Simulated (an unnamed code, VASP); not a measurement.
## Si3Cl: VASP beside the unnamed code

```
CELL_PARAMETERS angstrom
4.87568 0.00000 0.00000
0.00000 4.87568 0.00000
0.00000 0.00000 4.87568
ATOMIC_POSITIONS crystal
Si 0.50000 0.00000 0.00000
Si 0.00000 0.50000 0.00000
Si 0.00000 0.00000 0.50000
Cl 0.00000 0.00000 0.00000
```

Alike in both runs: functional PBE; k mesh 4 × 4 × 4; occupations gaussian, width 0.1 eV; no spin polarisation.

The unnamed code relaxed the structure, and its values are those at the end. VASP's run is a single point on that final structure, the one shown.

```csv
,VASP,unnamed code
version,VASP 6.6.1,unnamed code
potentials or method,"VASP PAW PBE potentials, release 64 (Si, Cl)","scalar-relativistic, plane waves, PAW"
plane-wave cutoff (eV),500,420
valence electrons in the cell,19,19
```

VASP gave:

```
gap on the k mesh at the Fermi level (eV) : none
pressure (GPa)                            : 0.1
```

Which values does the unnamed code return?

gap on the k mesh at the Fermi level (eV): none; pressure (GPa): 0.0.

A gap of «none» marks a metal or a gap that the smearing closes. With one functional, cell and mesh, what is left measures potentials, basis and numerics.

How long it took:

- unnamed code: 3.1 s of wall time on 1 thread of an Intel Xeon 6975P-C (Granite Rapids), started by `dft run input.yaml --threads 1 --pin off --max-ram 2560MiB --backend cpu --events-out ev --progress --plain --runs-dir out`.

Each run was timed once on a shared host, so it is rough. The unnamed code's time covers its whole relaxation, of 5 steps. The unnamed code was a development build.
